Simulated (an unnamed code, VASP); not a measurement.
One calculation of GeHSe2, two programs

```
CELL_PARAMETERS angstrom
3.49097 0.00000 0.00000
-1.74549 3.02327 0.00000
0.00000 0.00000 20.36950
ATOMIC_POSITIONS crystal
Ge 0.00000 0.00000 0.27908
Se 0.33333 0.66667 0.36179
Se 0.33333 0.66667 0.19637
H 0.88889 0.11111 0.48796
```

Alike in both runs: task single point; functional PBE; dispersion D3(BJ); k mesh 9 × 9 × 1; occupations gaussian, width 0.1 eV; collinear spin.

|  | VASP | unnamed code |
| --- | --- | --- |
| version | VASP 6.6.1 | unnamed code |
| potentials or method | VASP PAW PBE potentials, release 64 (Ge_d, Se, H) | scalar-relativistic, plane waves, PAW |
| plane-wave cutoff (eV) | 410 | 420 |
| valence electrons in the cell | 27 | 47 |

The unnamed code gave:

```
gap on the k mesh at the Fermi level (eV)                     : none
rms of the force components (eV/Å)                            : 0.032
net moment per atom (μB)                                      : 0.24
size of the moment on the site where the two differ most (μB) : 0.86
work function, face that differs most (eV)                    : 5.43
```

Estimate VASP's values.

gap on the k mesh at the Fermi level (eV): none; rms of the force components (eV/Å): 0.030; net moment per atom (μB): 0.24; size of the moment on the site where the two differ most (μB): 0.37; work function, face that differs most (eV): 5.43.

Site moments also hang on the region over which each program counts them. Atom by atom the forces differ by 0.007 eV/Å (rms over components). A gap of «none» marks a metal or a gap that the smearing closes. VASP's potentials hold 27 valence electrons a cell and the unnamed code's 47, so a difference there can come from the potentials and not from the codes.

How long it took:

- unnamed code: 38 s of wall time on 1 thread of an Arm Neoverse V2, started by `dft run input.yaml --threads 1 --pin off --max-ram 3072MiB --backend cpu --events-out ev --progress --plain --runs-dir out`.

Each run was timed once on a host shared with other jobs, which can slow it. A run may also have computed things that aren't shown. The unnamed code was a development build. These times show the scale of the cost.
